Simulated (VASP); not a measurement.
Input of a VASP 6.6.1 run:

File INCAR:

```
ALGO = Normal
EDIFF = 1E-6
ENCUT = 600
GGA = PE
GGA_COMPAT = F
ISIF = 2
ISMEAR = 0
LASPH = T
LCHARG = F
LMAXMIX = 6
LREAL = F
LWAVE = F
NBANDS = 30
NELM = 200
PREC = Accurate
SIGMA = 0.1
```

KPOINTS

```
k-points
0
Gamma
  12 12 4
```

File POSCAR:

```
PrAlF
1.0
    3.4516623423      0.0000000000      0.0000000000
    0.0000000000      3.4516623423      0.0000000000
    0.0000000000      0.0000000000      9.5545282095
Pr Al F
2 2 2
Direct
    0.0000000000      0.5000000000      0.6956891957
    0.5000000000      0.0000000000      0.3043108043
    0.0000000000      0.5000000000      0.0702072086
    0.5000000000      0.0000000000      0.9297927914
    0.0000000000      0.5000000000      0.4302538022
    0.5000000000      0.0000000000      0.5697461978
```

Potentials or basis: VASP PAW PBE potentials, release 64 (Pr_3, Al, F), 4f in core.

Run with:

```bash
$ cat potpaw_PBE.64/Pr_3/POTCAR potpaw_PBE.64/Al/POTCAR potpaw_PBE.64/F/POTCAR > POTCAR
$ mpirun -np 1 vasp_std > vasp.out
```

(1) What does it give for the largest force?

(2) Estimate the pressure.

(3) What does it give for the band gap on the k mesh?

## Answers

(1) 0.011 eV/Å.

(2) -0.2 GPa.

(3) zero (bands 21 and 22 overlap by 1.27 eV).

Caveat: spin-orbit coupling is left out, which moves the levels of the heavy elements; the 4f electrons are frozen in the core, so they carry no moment and show no levels; the run has no spin polarisation.

Timing: the PBE single point behind this (6 atoms in its input) needed 4.7 min of wall time on one MPI rank of Intel Xeon Platinum 8375C (Ice Lake). The host was shared with other jobs, which can slow a run.
